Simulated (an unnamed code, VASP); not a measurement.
Two plane-wave programs on SrTe2Pb

```xyz
16
Lattice="4.6457 0.0000 0.0000 0.0000 4.6457 0.0000 0.0000 0.0000 26.5480" Properties=species:S:1:pos:R:3 pbc="T T T"
Pb    0.0000    0.0000    0.0171
Pb    2.3228    2.3228    3.3153
Pb    0.0000    0.0000    6.5600
Pb    2.3228    2.3228    9.8582
Te    2.3228    2.3228    0.0405
Te    0.0000    0.0000    3.2905
Te    2.3228    2.3228    6.5847
Te    0.0000    0.0000    9.8347
Te    2.3228    2.3228   13.1714
Te    0.0000    0.0000   16.5316
Te    2.3228    2.3228   19.8916
Te    0.0000    0.0000   23.2519
Sr    0.0000    0.0000   13.1676
Sr    2.3228    2.3228   16.5384
Sr    0.0000    0.0000   19.8848
Sr    2.3228    2.3228   23.2557
```

Alike in both runs: functional PBE; k mesh 6 × 6 × 1; occupations gaussian, width 0.03 eV; no spin polarisation.

The unnamed code relaxed the structure, and its values are those at the end. VASP's run is a single point on that final structure, the one shown.

```csv
,VASP,unnamed code
version,VASP 6.6.1,unnamed code
potentials or method,"VASP PAW PBE potentials, release 64 (Pb_d, Te, Sr_sv), cutoff 400 eV","scalar-relativistic, plane waves, PAW"
valence electrons in the cell,144,224
```

|  | VASP | unnamed code | unnamed code less VASP |
| --- | --- | --- | --- |
| gap on the k mesh at the Fermi level (eV) | 1.28 | 1.28 | +0.002 |
| least direct gap on the mesh (eV) | 1.28 | 1.28 | +0.002 |
| rms of the force components (eV/Å) | 0.004 | 0.003 | -0.0008 |

VASP's potentials hold 144 valence electrons a cell and the unnamed code's 224, so a difference there can come from the potentials and not from the codes.

Neither program's run includes spin-orbit coupling.

Time and hardware:

|  | unnamed code | VASP |
| --- | --- | --- |
| wall time | 23 s | not given |
| run on | 2 threads | 1 core |
| processor | AMD EPYC 7R13 (Zen 3) | AMD EPYC 7571 |
| GPUs | 1 NVIDIA H100 GPU | none |
| launch command | not recorded | `mpirun -np 1 vasp_std > vasp.out` |

Each time is that of a single run on a host shared with other jobs, which can slow it. The unnamed code's time covers its whole relaxation, of 3 steps. The unnamed code was a development build. These times show the scale of the cost.
